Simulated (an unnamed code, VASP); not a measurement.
## One calculation of Ni, two programs

The input POSCAR:

```
Ni
1.0
    2.4669030544      0.0000000000      0.0000000000
   -1.2334515272      2.1364007138      0.0000000000
    0.0000000000      0.0000000000      8.0325835652
Ni
4
Direct
    0.0000000000      0.0000000000      0.0000000000
    0.0000000000      0.0000000000      0.5000000000
    0.3333333333      0.6666666667      0.7500000000
    0.6666666667      0.3333333333      0.2500000000
```

Contents of INCAR.step1:

```
SYSTEM = Ni
PREC = Accurate
ENCUT = 600
ISMEAR = 0
SIGMA = 0.1
LREAL = .FALSE.
LASPH = .TRUE.
NELM = 150
ISPIN = 2
MAGMOM = 0.96 0.96 0.96 0.96
LMAXMIX = 4
GGA = PE
ALGO = Normal
EDIFF = 1E-4
LWAVE = .TRUE.
LCHARG = .FALSE.
KPAR = 4
```

Contents of INCAR.step2:

```
SYSTEM = Ni
PREC = Accurate
ENCUT = 600
EDIFF = 1E-6
ISMEAR = 0
SIGMA = 0.1
LREAL = .FALSE.
LASPH = .TRUE.
NELM = 150
ALGO = Normal
ISIF = 3
LWAVE = .FALSE.
LCHARG = .FALSE.
ISPIN = 2
MAGMOM = 0.96 0.96 0.96 0.96
LORBIT = 11
LMAXMIX = 4
METAGGA = R2SCAN
LMIXTAU = .TRUE.
IBRION = 2
NSW = 100
EDIFFG = -0.01
ISTART = 1
KPAR = 4
```

KPOINTS

```
regular mesh
0
G
  21 21 6
  0 0 0
```

Input for the unnamed code:

```yaml
crystal:
  lattice:
    - [2.4669030544, 0.0, 0.0]
    - [-1.2334515272, 2.1364007138, 0.0]
    - [0.0, 0.0, 8.0325835652]
  atoms:
    - { symbol: Ni, position: [0.0, 0.0, 0.0], spin: 0.96 }
    - { symbol: Ni, position: [0.0, 0.0, 0.5], spin: 0.96 }
    - { symbol: Ni, position: [0.3333333333, 0.6666666667, 0.75], spin: 0.96 }
    - { symbol: Ni, position: [0.6666666667, 0.3333333333, 0.25], spin: 0.96 }
basis:
  ecutwfc: 500
kpoints:
  mp_grid: { grid: [21, 21, 6] }
hamiltonian:
  xc: r2scan
scf:
  occupations: { method: gaussian, width: 0.1 }
output:
  forces: true
  stress: true
  eigenvalues: true
  populations: true
magnetization:
  spin_polarized: true
relax:
  adjacent_minimum: "off"
  f_tol: 0.01
  max_steps: 80
  cell: { stress_tol: 0.05 }
```

Alike in both runs: task relaxation of cell and atoms; functional r2SCAN; k mesh 21 × 21 × 6; occupations gaussian, width 0.1 eV; collinear spin.

|  | VASP | unnamed code |
| --- | --- | --- |
| version | VASP 6.6.1 | unnamed code |
| potentials or method | VASP PAW PBE potentials, release 64 (Ni) | scalar-relativistic, plane waves, PAW |
| plane-wave cutoff (eV) | 600 | 500 |
| valence electrons in the cell | 40 | 72 |

VASP gave:

* gap on the k mesh at the Fermi level, each at its own relaxed structure (eV): none
* net moment per atom (μB): 0.71
* size of the moment on the site where the two differ most (μB): 0.71
* relaxed volume (Å³/atom): 10.56
* relaxed length of the cell vector where the two differ most in proportion (Å): 2.458

Q: What did the unnamed code give for the same quantities?

A: gap on the k mesh at the Fermi level, each at its own relaxed structure (eV): none; net moment per atom (μB): 0.72; size of the moment on the site where the two differ most (μB): 0.77; relaxed volume (Å³/atom): 10.55; relaxed length of the cell vector where the two differ most in proportion (Å): 2.457.

VASP's potentials were made for PBE, not for r2SCAN. Site moments also hang on the region over which each program counts them. A gap of «none» marks a metal or a gap that the smearing closes. VASP's potentials hold 40 valence electrons a cell and the unnamed code's 72, so a difference there can come from the potentials and not from the codes.
